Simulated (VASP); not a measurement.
# Mg2S (Fd-3m) in VASP: single point with PBE

Aim: the single point of Mg2S with PBE.

Program: VASP 6.6.1. These are calculated values, not measurements. Logs are shortened: lines on timing, memory, paths and dates and some standing lists are left out, and cuts for length are marked.

### Step 1. The cell of the first run

The structure is cubic, space group Fd-3m (No. 227). The conventional cell has a = 8.145 Å, b = 8.145 Å, c = 8.145 Å, α = 90.00°, β = 90.00°, γ = 90.00°. Within 4.4 Å of S (site symmetry -43m) lie 12 Mg at 3.38 Å and 4 S at 3.53 Å. Mg (site symmetry -3m) has 6 Mg at 2.88 Å and 6 S at 3.38 Å within 3.8 Å.

### Step 2. Single point, PBE

The input, POSCAR:

```
Mg2S
1.0
    0.0000000000      4.0724190000      4.0724190000
    4.0724190000      0.0000000000      4.0724190000
    4.0724190000      4.0724190000      0.0000000000
S Mg
2 4
Direct
    0.0000000000      0.0000000000      0.0000000000
    0.2500000000      0.2500000000      0.2500000000
    0.6250000000      0.6250000000      0.6250000000
    0.1250000000      0.6250000000      0.6250000000
    0.6250000000      0.6250000000      0.1250000000
    0.6250000000      0.1250000000      0.6250000000
```

The input, INCAR.step1:

```
SYSTEM = Mg2S
PREC = Accurate ; ENCUT = 520
EDIFF = 1E-6 ; ISMEAR = -1
SIGMA = 0.1 ; LREAL = .FALSE.
LASPH = .TRUE. ; NELM = 120
ALGO = Normal ; ISIF = 2
LWAVE = .FALSE. ; LCHARG = .TRUE.
GGA = PE ; NBANDS = 19
GGA_COMPAT = .FALSE. ; NEDOS = 2001
LORBIT = 11
```

The input, KPOINTS.step1:

```
Automatic mesh
0
G
  7 7 7
  0 0 0
```

The input, INCAR.step2:

```
SYSTEM = Mg2S
PREC = Accurate ; ENCUT = 520
EDIFF = 1E-6 ; ISMEAR = -5
SIGMA = 0.1 ; LREAL = .FALSE.
LASPH = .TRUE. ; NELM = 120
ALGO = Normal ; ISIF = 2
LWAVE = .FALSE. ; LCHARG = .FALSE.
GGA = PE ; LORBIT = 11
NBANDS = 19 ; NEDOS = 1001
ICHARG = 11 ; GGA_COMPAT = .FALSE.
```

The input, KPOINTS.step2:

```
Automatic mesh
0
G
  11 11 11
  0 0 0
```

Potentials or basis: VASP PAW PBE potentials, release 64 (S, Mg).

Run with:

```bash
$ cat potpaw_PBE.64/S/POTCAR potpaw_PBE.64/Mg/POTCAR > POTCAR
$ cp INCAR.step1 INCAR
$ cp KPOINTS.step1 KPOINTS
$ mpirun -np 1 vasp_std > vasp.out
$ cp INCAR.step2 INCAR
$ cp KPOINTS.step2 KPOINTS
$ mpirun -np 1 vasp_std > vasp.out
```

OUTCAR:

```text
SYSTEM = Mg2S
   PREC = Accurate
   ENCUT = 520
   EDIFF = 1E-6
   ISMEAR = -5
   LREAL = .FALSE.
   LASPH = .TRUE.
   NELM = 120
   ISIF = 2
   GGA = PE
   LORBIT = 11
   ICHARG = 11

 ion  position               nearest neighbor table
   1  0.000  0.000  0.000-
   2  0.250  0.250  0.250-
   3  0.625  0.625  0.625-   4 2.88   5 2.88   6 2.88   5 2.88   6 2.88   4 2.88
   4  0.125  0.625  0.625-   3 2.88   5 2.88   6 2.88   3 2.88   5 2.88   6 2.88
   5  0.625  0.625  0.125-   3 2.88   3 2.88   4 2.88   6 2.88   6 2.88   4 2.88
   6  0.625  0.125  0.625-   3 2.88   5 2.88   3 2.88   4 2.88   5 2.88   4 2.88

  LATTYP: Found a face centered cubic cell.
 ALAT       =     8.1448380000

  Lattice vectors:

 A1 = (   0.0000000000,   4.0724190000,   4.0724190000)
 A2 = (   4.0724190000,   0.0000000000,   4.0724190000)
 A3 = (   4.0724190000,   4.0724190000,   0.0000000000)

Analysis of symmetry for initial positions (statically):
=====================================================================
 Subroutine PRICEL returns:
 Original cell was already a primitive cell.

 Routine SETGRP: Setting up the symmetry group for a
 face centered cubic supercell.

 Subroutine GETGRP returns: Found 48 space group operations
 (whereof 24 operations were pure point group operations)
 out of a pool of 48 trial point group operations.

The static configuration has the point symmetry T_d .
 The point group associated with its full space group is O_h .

Analysis of symmetry for dynamics (positions and initial velocities):
=====================================================================
 Subroutine PRICEL returns:
 Original cell was already a primitive cell.

 Routine SETGRP: Setting up the symmetry group for a
 face centered cubic supercell.

 Subroutine GETGRP returns: Found 48 space group operations
 (whereof 24 operations were pure point group operations)
 out of a pool of 48 trial point group operations.

The dynamic configuration has the point symmetry T_d .
 The point group associated with its full space group is O_h .

 Subroutine INISYM returns: Found 48 space group operations
 (whereof 24 operations are pure point group operations),
 and found     1 'primitive' translations

----------------------------------------------------------------------------------------

                                     Primitive cell

  volume of cell :     135.0789

  direct lattice vectors                    reciprocal lattice vectors
     0.000000000  4.072419000  4.072419000    -0.122777150  0.122777150  0.122777150
     4.072419000  0.000000000  4.072419000     0.122777150 -0.122777150  0.122777150
     4.072419000  4.072419000  0.000000000     0.122777150  0.122777150 -0.122777150

  length of vectors
     5.759270181  5.759270181  5.759270181     0.212656262  0.212656262  0.212656262

  position of ions in fractional coordinates (direct lattice)
     0.000000000  0.000000000  0.000000000
     0.250000000  0.250000000  0.250000000
     0.625000000  0.625000000  0.625000000
     0.125000000  0.625000000  0.625000000
     0.625000000  0.625000000  0.125000000
     0.625000000  0.125000000  0.625000000

  ion indices of the primitive-cell ions
   primitive index   ion index
                 1           1
                 2           2
                 3           3
                 4           4
                 5           5
                 6           6

----------------------------------------------------------------------------------------

 KPOINTS: Automatic mesh

Automatic generation of k-mesh.
 Grid dimensions read from file:
 generate k-points for:   11   11   11

 Generating k-lattice:

  Cartesian coordinates                     Fractional coordinates (reciprocal lattice)
    -0.011161559  0.011161559  0.011161559     0.090909091  0.000000000  0.000000000
     0.011161559 -0.011161559  0.011161559     0.000000000  0.090909091  0.000000000
     0.011161559  0.011161559 -0.011161559     0.000000000  0.000000000  0.090909091

  Length of vectors
     0.019332387  0.019332387  0.019332387

  Shift w.r.t. Gamma in fractional coordinates (k-lattice)
     0.000000000  0.000000000  0.000000000

 TETIRR: Found    201 inequivalent tetrahedra from     7986

 Subroutine IBZKPT returns following result:
 ===========================================

 Found     56 irreducible k-points:

 Following reciprocal coordinates:
            Coordinates               Weight
  0.000000  0.000000  0.000000      1.000000
  0.090909  0.000000  0.000000      8.000000
  0.181818  0.000000  0.000000      8.000000
  0.272727  0.000000  0.000000      8.000000
  0.363636  0.000000  0.000000      8.000000
  0.454545  0.000000  0.000000      8.000000
[... 16 lines left out ...]
 -0.272727  0.181818  0.000000     24.000000
 -0.181818  0.181818  0.000000     12.000000
 [... further k-points ...]
   k-points           NKPTS =     56   k-points in BZ     NKDIM =     56   number of bands    NBANDS=     19
   number of dos      NEDOS =   1001   number of ions     NIONS =      6
   total plane-waves  NPLWV = 110592
   dimension x,y,z NGX =    48 NGY =   48 NGZ =   48
   dimension x,y,z NGXF=    96 NGYF=   96 NGZF=   96
   ions per type =               2   4
   NGX,Y,Z   is equivalent  to a cutoff of  13.86, 13.86, 13.86 a.u.
   NGXF,Y,Z  is equivalent  to a cutoff of  27.71, 27.71, 27.71 a.u.
 SYSTEM =  Mg2S
   PREC   = accura    normal or accurate (medium, high low for compatibility)
   ISTART =      0    job   : 0-new  1-cont  2-samecut
   ICHARG =     11    charge: 1-file 2-atom 10-const
   ISPIN  =      1    spin polarized calculation?
   LNONCOLLINEAR =      F non collinear calculations
   LSORBIT =      F    spin-orbit coupling
   LASPH  =      T    aspherical Exc in radial PAW
   ENCUT  =  520.0 eV  38.22 Ry    6.18 a.u.  10.71 10.71 10.71*2*pi/ulx,y,z
   NELM   =    120;   NELMIN=  2; NELMDL=  0     # of ELM steps
   EDIFF  = 0.1E-05   stopping-criterion for ELM
   LREAL  =      F    real-space projection
   EDIFFG = 0.1E-04   stopping-criterion for IOM
   NSW    =      0    number of steps for IOM
   IBRION =     -1    ionic relax: 0-MD 1-quasi-New 2-CG
   NFREE  =      0    steps in history (QN), initial steepest desc. (CG)
   ISIF   =      2    stress and relaxation
   ISYM   =      2    0-nonsym 1-usesym 2-fastsym
   POTIM  = 0.5000    time-step for ionic-motion
   TEBEG  =    0.0;   TEEND  =   0.0 temperature during run
   PSTRESS=    0.0 pullay stress
   NELECT =      20.0000    total number of electrons
   NUPDOWN=      -1.0000    fix difference up-down
   EMIN   =  10.00;   EMAX   =-10.00  energy-range for DOS
   EFERMI =   0.00;   METHOD = LEGACY
   ISMEAR =    -5;   SIGMA  =   0.10  broadening in eV -4-tet -1-fermi 0-gaus
   EFERMI_NEDOS =   21; number of points for ismear=-14 and -15
   IALGO  =     38    algorithm
   IMIX   =      4    mixing-type and parameters
     AMIX     =   0.40;   BMIX     =  1.00
     AMIX_MAG =   1.60;   BMIX_MAG =  1.00
  volume/ion in A,a.u.               =      22.51       151.93
  Fermi-wavevector in a.u.,A,eV,Ry     =   0.866075  1.636645 10.205548  0.750087
  Thomas-Fermi vector in A             =   1.984412
   LORBIT       =     11    0 simple, 1 ext, 2 COOP (PROOUT), +10 PAW based schemes
   GGA     = PE    functional components
   LHFCALC =     F    Hartree Fock is set to
   AEXX    =    0.0000 exact exchange contribution
   IVDW    =     0    specifies the selected vdW correction
   LEPSILON=     F    determine dielectric tensor
   LRPA    =     F    only Hartree local field effects (RPA)
 non-spin polarized calculation
 Fermi weights with tetrahedron method with Bloechl corrections
  energy-cutoff  :      520.00
  volume of cell :      135.08
 maximum number of plane-waves:      3695
 NGX is ok and might be reduce to    48

 number of electron      20.0000002 magnetization

 Free energy of the ion-electron system (eV)
  ---------------------------------------------------
  ext. energy  EPLUGINS =         0.00000000
  ---------------------------------------------------
  free energy    TOTEN  =       -14.37610212 eV

  energy without entropy =      -14.37610212  energy(sigma->0) =      -14.37610212

 E-fermi :   2.7910     XC(G=0):  -8.7389

 val. band max:        2.7849794789   @ k =  -0.3636   0.3636   0.0000
 cond. band min:       3.3917391455   @ k =  -0.1818   0.1818   0.0000
 fundamental gap:      0.6067596667
 Fermi energy:         2.7909692029

 k-point     1 :       0.0000    0.0000    0.0000
  band No.  band energies     occupation
      1      -9.1282      2.00000
      2      -7.9488      2.00000
      3      -1.7348      2.00000
      4       0.4255      2.00000
      5       0.4255      2.00000
      6       0.4255      2.00000
[... 11 lines left out ...]
     18       6.4477      0.00000
     19       8.9243      0.00000

 k-point     2 :       0.0909    0.0000    0.0000
  band No.  band energies     occupation
      1      -9.1089      2.00000
      2      -7.9669      2.00000
      3      -1.7914      2.00000
      4       0.2174      2.00000
      5       0.3164      2.00000
      6       0.3164      2.00000
[... 476 lines left out ...]
 k-point    24 :      -0.1818    0.1818    0.0000
  band No.  band energies     occupation
      1      -8.9428      2.00000
      2      -8.1222      2.00000
      3      -2.1778      2.00000
      4      -0.3641      2.00000
      5       0.0991      2.00000
      6       0.2128      2.00000
[... 11 lines left out ...]
     18       7.5667      0.00000
     19       9.4914      0.00000

 [... further k-points ...]

------------------------ aborting loop because EDIFF is reached ----------------------------------------

  FORCE on cell =-STRESS in cart. coord.  units (eV):
  Direction    XX          YY          ZZ          XY          YZ          ZX
  --------------------------------------------------------------------------------------
  -------------------------------------------------------------------------------------
  Total       -2.9516417     -2.9516417     -2.9516417     -0.0000000      0.0000000      0.0000000
  in kB      -35.0095767    -35.0095767    -35.0095767     -0.0000000      0.0000000      0.0000000
  external PRESSURE =     -35.0095767 kB  Pullay stress =       0.0000000 kB

 VOLUME and BASIS-vectors are now :
 -----------------------------------------------------------------------------
  energy-cutoff  :      520.00
  volume of cell :      135.08
      direct lattice vectors                 reciprocal lattice vectors
     0.000000000  4.072419000  4.072419000    -0.122777150  0.122777150  0.122777150
     4.072419000  0.000000000  4.072419000     0.122777150 -0.122777150  0.122777150
     4.072419000  4.072419000  0.000000000     0.122777150  0.122777150 -0.122777150

 POSITION                                       TOTAL-FORCE (eV/Angst)
 -----------------------------------------------------------------------------------
      0.00000      0.00000      0.00000        -0.000000     -0.000000      0.000000
      2.03621      2.03621      2.03621         0.000000      0.000000     -0.000000
      5.09052      5.09052      5.09052         0.000000      0.000000     -0.000000
      5.09052      3.05431      3.05431         0.000000      0.000000     -0.000000
      3.05431      3.05431      5.09052         0.000000      0.000000     -0.000000
      3.05431      5.09052      3.05431         0.000000      0.000000     -0.000000
 -----------------------------------------------------------------------------------
    total drift:                               -0.000000     -0.000000     -0.000000

  FREE ENERGIE OF THE ION-ELECTRON SYSTEM (eV)
  ---------------------------------------------------
  free  energy   TOTEN  =       -14.3761021213 eV

  energy  without entropy=      -14.3761021213  energy(sigma->0) =      -14.37610212

 total charge

# of ion       s       p       d       tot
------------------------------------------
    1        1.367   2.231   0.000   3.598
    2        1.367   2.231   0.000   3.598
    3        0.202   0.114   0.015   0.331
    4        0.202   0.114   0.015   0.331
    5        0.202   0.114   0.015   0.331
    6        0.202   0.114   0.015   0.331
--------------------------------------------------
tot          3.541   4.918   0.060   8.519
```

Wall time 4.1 min (1 thread of Intel Xeon (Emerald Rapids), shared host); peak memory 0.36 GiB.

Results:

```yaml
Valence_electrons_inside_the_program's_atomic_spheres: S 3.60; Mg 0.33
```
